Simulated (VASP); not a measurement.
# Co (Fm-3m) in VASP: further runs

Co is run at these levels: PBEsol; tasks: single point.

Program: VASP 6.6.1. These are calculated values, not measurements. Logs are shortened: lines on timing, memory, paths and dates and some standing lists are left out, and cuts for length are marked.

**1. The cell of the first run**

It takes space group Fm-3m (No. 225, cubic). Conventional cell: a = 3.596 Å, b = 3.596 Å, c = 3.596 Å, α = 90.00°, β = 90.00°, γ = 90.00°. Within 3.4 Å of Co (site symmetry m-3m) lie 12 Co at 2.54 Å.

**2. Single point, PBEsol**

INCAR reads:

```
  PREC = Accurate
  ENCUT = 520
  EDIFF = 1E-6
  ISMEAR = -1
  SIGMA = 0.1
  LREAL = F
  LASPH = T
  NELM = 100
  ALGO = Normal
  ISIF = 2
  LWAVE = F
  LCHARG = F
  GGA = PS
  NBANDS = 16
```

KPOINTS reads:

```
regular mesh
0
Gamma
  12 12 6
```

POSCAR reads:

```
Co
1.0
    0.0000000000      1.7978500000      1.7978500000
    1.7978500000      0.0000000000      1.7978500000
    3.5957000000      3.5957000000      0.0000000000
Co
2
Direct
    0.0000000000      0.0000000000      0.0000000000
    0.0000000000      0.0000000000      0.5000000000
```

Potentials or basis: VASP PAW PBE potentials, release 64 (Co).

Run with:

```
$ cat potpaw_PBE.64/Co/POTCAR > POTCAR
$ mpirun -np 1 vasp_std > vasp.out
```

OUTCAR:

```text
PREC = Accurate
   ENCUT = 520
   EDIFF = 1E-6
   ISMEAR = -1
   LREAL = F
   LASPH = T
   NELM = 100
   ISIF = 2
   GGA = PS

 ion  position               nearest neighbor table
   1  0.000  0.000  0.000-   2 2.54   2 2.54   2 2.54   2 2.54   2 2.54   2 2.54
   2  0.000  0.000  0.500-   1 2.54   1 2.54   1 2.54   1 2.54   1 2.54   1 2.54

  LATTYP: Found a trigonal (rhomboedric) cell.
 ALAT       =     4.4038151341
 COS(alpha) =     0.8333333333

  Lattice vectors:

 A1 = (   3.5957000000,   1.7978500000,  -1.7978500000)
 A2 = (   1.7978500000,   1.7978500000,  -3.5957000000)
 A3 = (   1.7978500000,   3.5957000000,  -1.7978500000)

Analysis of symmetry for initial positions (statically):
=====================================================================
 Subroutine PRICEL returns following result:

  LATTYP: Found a face centered cubic cell.
 ALAT       =     3.5957000000

  Lattice vectors:

 A1 = (   0.0000000000,   1.7978500000,   1.7978500000)
 A2 = (   1.7978500000,   0.0000000000,   1.7978500000)
 A3 = (   1.7978500000,   1.7978500000,   0.0000000000)

   2 primitive cells build up your supercell.

 Routine SETGRP: Setting up the symmetry group for a
 trigonal (rhombohedral) supercell.

 Subroutine GETGRP returns: Found 12 space group operations
 (whereof 12 operations were pure point group operations)
 out of a pool of 12 trial point group operations.

The static configuration has the point symmetry D_3d.

Analysis of symmetry for dynamics (positions and initial velocities):
=====================================================================
 Subroutine PRICEL returns following result:

  LATTYP: Found a face centered cubic cell.
 ALAT       =     3.5957000000

  Lattice vectors:

 A1 = (   0.0000000000,   1.7978500000,   1.7978500000)
 A2 = (   1.7978500000,   0.0000000000,   1.7978500000)
 A3 = (   1.7978500000,   1.7978500000,   0.0000000000)

   2 primitive cells build up your supercell.

 Routine SETGRP: Setting up the symmetry group for a
 trigonal (rhombohedral) supercell.

 Subroutine GETGRP returns: Found 12 space group operations
 (whereof 12 operations were pure point group operations)
 out of a pool of 12 trial point group operations.

The dynamic configuration has the point symmetry D_3d.

 Subroutine INISYM returns: Found 12 space group operations
 (whereof 12 operations are pure point group operations),
 and found     2 'primitive' translations

----------------------------------------------------------------------------------------

                                     Primitive cell

  volume of cell :      11.6223

  direct lattice vectors                    reciprocal lattice vectors
     0.000000000  1.797850000  1.797850000    -0.278109965  0.278109965  0.278109965
     1.797850000  0.000000000  1.797850000     0.278109965 -0.278109965  0.278109965
     1.797850000  1.797850000  0.000000000     0.278109965  0.278109965 -0.278109965

  length of vectors
     2.542543853  2.542543853  2.542543853     0.481700589  0.481700589  0.481700589

  position of ions in fractional coordinates (direct lattice)
     0.000000000  0.000000000  0.000000000

  ion indices of the primitive-cell ions
   primitive index   ion index
                 1           1

----------------------------------------------------------------------------------------

 KPOINTS: regular mesh

Automatic generation of k-mesh.
 Grid dimensions read from file:
 generate k-points for:   12   12    6

 Generating k-lattice:

  Cartesian coordinates                     Fractional coordinates (reciprocal lattice)
    -0.023175830  0.023175830  0.023175830     0.083333333  0.000000000  0.000000000
     0.023175830 -0.023175830  0.023175830     0.000000000  0.083333333  0.000000000
     0.023175830  0.023175830 -0.023175830     0.000000000  0.000000000  0.166666667

  Length of vectors
     0.040141716  0.040141716  0.040141716

  Shift w.r.t. Gamma in fractional coordinates (k-lattice)
     0.000000000  0.000000000  0.000000000

 -----------------------------------------------------------------------------
|                                                                             |
|           W    W    AA    RRRRR   N    N  II  N    N   GGGG   !!!           |
|           W    W   A  A   R    R  NN   N  II  NN   N  G    G  !!!           |
|           W    W  A    A  R    R  N N  N  II  N N  N  G       !!!           |
|           W WW W  AAAAAA  RRRRR   N  N N  II  N  N N  G  GGG   !            |
|           WW  WW  A    A  R   R   N   NN  II  N   NN  G    G                |
|           W    W  A    A  R    R  N    N  II  N    N   GGGG   !!!           |
|                                                                             |
|     Your reciprocal lattice and k-lattice belong to different lattice       |
|     classes:                                                                |
|                                                                             |
|        The reciprocal lattice is rhombohedral (trigonal),                   |
|        whereas your k-lattice is body-centered cubic.                       |
|                                                                             |
|     Results are often still useful ...                                      |
|                                                                             |
 -----------------------------------------------------------------------------

 Subroutine IBZKPT returns following result:
 ===========================================

 Found     98 irreducible k-points:

 Following reciprocal coordinates:
            Coordinates               Weight
  0.000000  0.000000  0.000000      1.000000
  0.083333  0.000000  0.000000      6.000000
  0.166667  0.000000  0.000000      6.000000
  0.250000  0.000000  0.000000      6.000000
  0.333333  0.000000  0.000000      6.000000
  0.416667  0.000000  0.000000      6.000000
[... 16 lines left out ...]
  0.500000  0.166667  0.000000     12.000000
 -0.416667  0.166667  0.000000     12.000000
 [... further k-points ...]
   k-points           NKPTS =     98   k-points in BZ     NKDIM =     98   number of bands    NBANDS=     16
   number of dos      NEDOS =    301   number of ions     NIONS =      2
   total plane-waves  NPLWV =  16000
   dimension x,y,z NGX =    20 NGY =   20 NGZ =   40
   dimension x,y,z NGXF=    40 NGYF=   40 NGZF=   80
   ions per type =               2
   NGX,Y,Z   is equivalent  to a cutoff of  13.08, 13.08, 13.08 a.u.
   NGXF,Y,Z  is equivalent  to a cutoff of  26.15, 26.15, 26.15 a.u.
 SYSTEM =  unknown system
   PREC   = accura    normal or accurate (medium, high low for compatibility)
   ISTART =      0    job   : 0-new  1-cont  2-samecut
   ICHARG =      2    charge: 1-file 2-atom 10-const
   ISPIN  =      1    spin polarized calculation?
   LNONCOLLINEAR =      F non collinear calculations
   LSORBIT =      F    spin-orbit coupling
   LASPH  =      T    aspherical Exc in radial PAW
   ENCUT  =  520.0 eV  38.22 Ry    6.18 a.u.   4.73  4.73  9.45*2*pi/ulx,y,z
   NELM   =    100;   NELMIN=  2; NELMDL= -5     # of ELM steps
   EDIFF  = 0.1E-05   stopping-criterion for ELM
   LREAL  =      F    real-space projection
   EDIFFG = 0.1E-04   stopping-criterion for IOM
   NSW    =      0    number of steps for IOM
   IBRION =     -1    ionic relax: 0-MD 1-quasi-New 2-CG
   NFREE  =      0    steps in history (QN), initial steepest desc. (CG)
   ISIF   =      2    stress and relaxation
   ISYM   =      2    0-nonsym 1-usesym 2-fastsym
   POTIM  = 0.5000    time-step for ionic-motion
   TEBEG  =    0.0;   TEEND  =   0.0 temperature during run
   PSTRESS=    0.0 pullay stress
   NELECT =      18.0000    total number of electrons
   NUPDOWN=      -1.0000    fix difference up-down
   EMIN   =  10.00;   EMAX   =-10.00  energy-range for DOS
   EFERMI =   0.00;   METHOD = LEGACY
   ISMEAR =    -1;   SIGMA  =   0.10  broadening in eV -4-tet -1-fermi 0-gaus
   EFERMI_NEDOS =   21; number of points for ismear=-14 and -15
   IALGO  =     38    algorithm
   IMIX   =      4    mixing-type and parameters
     AMIX     =   0.40;   BMIX     =  1.00
     AMIX_MAG =   1.60;   BMIX_MAG =  1.00
  volume/ion in A,a.u.               =      11.62        78.43
  Fermi-wavevector in a.u.,A,eV,Ry     =   1.503346  2.840912 30.749827  2.260049
  Thomas-Fermi vector in A             =   2.614468
   LORBIT       =      0    0 simple, 1 ext, 2 COOP (PROOUT), +10 PAW based schemes
   GGA     = PS    functional components
   LHFCALC =     F    Hartree Fock is set to
   AEXX    =    0.0000 exact exchange contribution
   IVDW    =     0    specifies the selected vdW correction
   LEPSILON=     F    determine dielectric tensor
   LRPA    =     F    only Hartree local field effects (RPA)
 non-spin polarized calculation
  energy-cutoff  :      520.00
  volume of cell :       23.24
 maximum number of plane-waves:       644
   NGX =  9   NGY =  9   NGZ = 19

 number of electron      18.0000010 magnetization

 Free energy of the ion-electron system (eV)
  ---------------------------------------------------
  ext. energy  EPLUGINS =         0.00000000
  ---------------------------------------------------
  free energy    TOTEN  =       -14.84333783 eV

  energy without entropy =      -14.66049050  energy(sigma->0) =      -14.75191416

 E-fermi :   8.9189     XC(G=0): -13.1942

 val. band max:        8.9090668226   @ k =   0.4167   0.0000   0.1667
 cond. band min:       8.9247695500   @ k =   0.3333   0.0833   0.0000
 fundamental gap:      0.0157027274
 Fermi energy:         8.9188726346

 k-point     1 :       0.0000    0.0000    0.0000
  band No.  band energies     occupation
      1       0.5733      2.00000
      2       4.7282      2.00000
      3       7.2734      2.00000
      4       7.2734      2.00000
      5       7.3143      2.00000
      6       7.3143      2.00000
[... 8 lines left out ...]
     15      31.4857      0.00000
     16      32.9639      0.00000

 k-point     2 :       0.0833    0.0000    0.0000
  band No.  band energies     occupation
      1       0.8350      2.00000
      2       4.8714      2.00000
      3       7.1394      2.00000
      4       7.2383      2.00000
      5       7.3756      2.00000
      6       7.3756      2.00000
[... 8 lines left out ...]
     15      30.6723      0.00000
     16      31.2516      0.00000
[... 387 lines left out ...]
      5       7.3271      2.00000
      6       7.7067      1.99999
[... 8 lines left out ...]
     15      20.9538      0.00000
     16      25.0054      0.00000

 k-point    24 :      -0.4167    0.1667    0.0000
  band No.  band energies     occupation
      1       5.2957      2.00000
      2       5.3081      2.00000
      3       5.7600      2.00000
      4       6.7823      2.00000
      5       7.4003      2.00000
      6       7.6600      1.99999
[... 8 lines left out ...]
     15      19.7932      0.00000
     16      23.0354      0.00000

 [... further k-points ...]
[... 5 lines left out ...]
  --------------------------------------------------------------------------------------
  -------------------------------------------------------------------------------------
  Total       -4.5253533     -4.5253533     -4.5253533     -0.0000112      0.0000112      0.0000112
  in kB     -311.9196378   -311.9196378   -311.9196378     -0.0007706      0.0007706      0.0007706
  external PRESSURE =    -311.9196378 kB  Pullay stress =       0.0000000 kB

 VOLUME and BASIS-vectors are now :
 -----------------------------------------------------------------------------
  energy-cutoff  :      520.00
  volume of cell :       23.24
      direct lattice vectors                 reciprocal lattice vectors
     0.000000000  1.797850000  1.797850000    -0.278109965  0.278109965  0.278109965
     1.797850000  0.000000000  1.797850000     0.278109965 -0.278109965  0.278109965
     3.595700000  3.595700000  0.000000000     0.139054982  0.139054982 -0.139054982

 POSITION                                       TOTAL-FORCE (eV/Angst)
 -----------------------------------------------------------------------------------
      0.00000      0.00000      0.00000        -0.000000      0.000000     -0.000000
      1.79785      1.79785      0.00000         0.000000     -0.000000      0.000000
 -----------------------------------------------------------------------------------
    total drift:                               -0.000000     -0.000000     -0.000000

  FREE ENERGIE OF THE ION-ELECTRON SYSTEM (eV)
  ---------------------------------------------------
  free  energy   TOTEN  =       -14.8433378301 eV

  energy  without entropy=      -14.6604904965  energy(sigma->0) =      -14.75191416
```

It took 35 s on 1 thread of AMD EPYC 7R43 (Zen 3), shared host; peak memory 0.13 GiB.

What came out:

- Free energy: -14.8433 eV
- Pressure: -31.2 GPa
- Band gap on the k mesh: zero (band 9 reaches 9.27 eV, above the bottom of band 10 at 8.30 eV)

Levels at points of the mesh, in eV from the Fermi level:
| k point | band 5 | band 6 | band 7 | band 8 | band 9 | band 10 | band 11 | band 12 | band 13 | band 14 |
| --- | --- | --- | --- | --- | --- | --- | --- | --- | --- | --- |
| (0.00, 0.00, 0.00) | -1.60 | -1.60 | -1.60 | -0.46 | -0.46 | 0.01 | 0.30 | 0.30 | 6.25 | 21.20 |
| (0.50, 0.00, 0.00) | -1.65 | 0.01 | 0.29 | 0.30 | 0.30 | 0.48 | 0.48 | 2.65 | 6.25 | 9.58 |
| (0.00, 0.00, 0.50) | -1.39 | -1.39 | -1.39 | -1.39 | -0.36 | -0.36 | -0.36 | -0.36 | 14.35 | 14.35 |
| (0.50, 0.00, 0.50) | -1.64 | -1.64 | -0.74 | -0.74 | 0.35 | 0.35 | 2.83 | 2.83 | 8.71 | 8.71 |

Caveat: the PAW data sets were made with another functional, which shifts forces and pressure a little; the run has no spin polarisation.

(Continued in part 2 of 2.)
